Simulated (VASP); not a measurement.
Input of a VASP 6.6.1 run:

POSCAR

```
MnO2
1.0
    2.8565781804      0.0000000000      0.0000000000
   -1.4282890902      2.4738692722      0.0000000000
    0.0000000000      0.0000000000      4.6013740589
Mn O
1 2
Direct
    0.0000000000      0.0000000000      0.5000000000
    0.3333333333      0.6666666667      0.7062925700
    0.6666666667      0.3333333333      0.2937074300
```

INCAR.step1

```
SYSTEM = MnO2
ALGO = Normal
EDIFF = 1E-5
ENCUT = 520
GGA = PE
ISIF = 2
ISMEAR = -1
ISPIN = 2
KPAR = 4
LASPH = .True.
LCHARG = .False.
LMAXMIX = 4
LORBIT = 11
LREAL = .False.
LWAVE = .True.
MAGMOM = 4 0 0
NBANDS = 24
NELM = 150
PREC = Accurate
SIGMA = 0.05
```

The input INCAR.step2:

```
SYSTEM = MnO2
AEXX = 0.25
ALGO = Normal
EDIFF = 1E-6
ENCUT = 520
ISIF = 2
ISMEAR = -1
ISPIN = 2
ISTART = 1
KPAR = 4
LASPH = .True.
LCHARG = .False.
LHFCALC = .True.
LMAXMIX = 4
LMIXTAU = .True.
LORBIT = 11
LREAL = .False.
LWAVE = .False.
MAGMOM = 4 0 0
METAGGA = R2SCAN
NBANDS = 24
NELM = 150
PREC = Accurate
PRECFOCK = Normal
SIGMA = 0.05
```

KPOINTS

```
k-points
0
Gamma
  6 6 4
  0 0 0
```

Potentials or basis: VASP PAW PBE potentials, release 64 (Mn_pv, O).

Launch:

```sh
$ cat potpaw_PBE.64/Mn_pv/POTCAR potpaw_PBE.64/O/POTCAR > POTCAR
$ cp INCAR.step1 INCAR
$ mpirun -np 4 vasp_std > vasp.out
$ cp INCAR.step2 INCAR
$ mpirun -np 4 vasp_std > vasp.out
```

(1) Predict the band gap on the k mesh.

(2) Estimate the net moment.

(3) What does it give for the largest force?

Results:

(1) 4.31 eV (least direct gap 4.59 eV).

(2) 3.00 μB per cell.

(3) 0.481 eV/Å.

Caveat: the k points lie up to 0.42 Å⁻¹ apart; the PAW data sets were made with another functional, which shifts forces and pressure a little; a cell with one magnetic atom can't hold antiferromagnetic order, which such compounds often take.

The VASP run behind this (3 atoms in its input) took 27 min on 4 MPI ranks of AMD EPYC 7R13 (Zen 3). The host was shared with other jobs, which can slow a run.
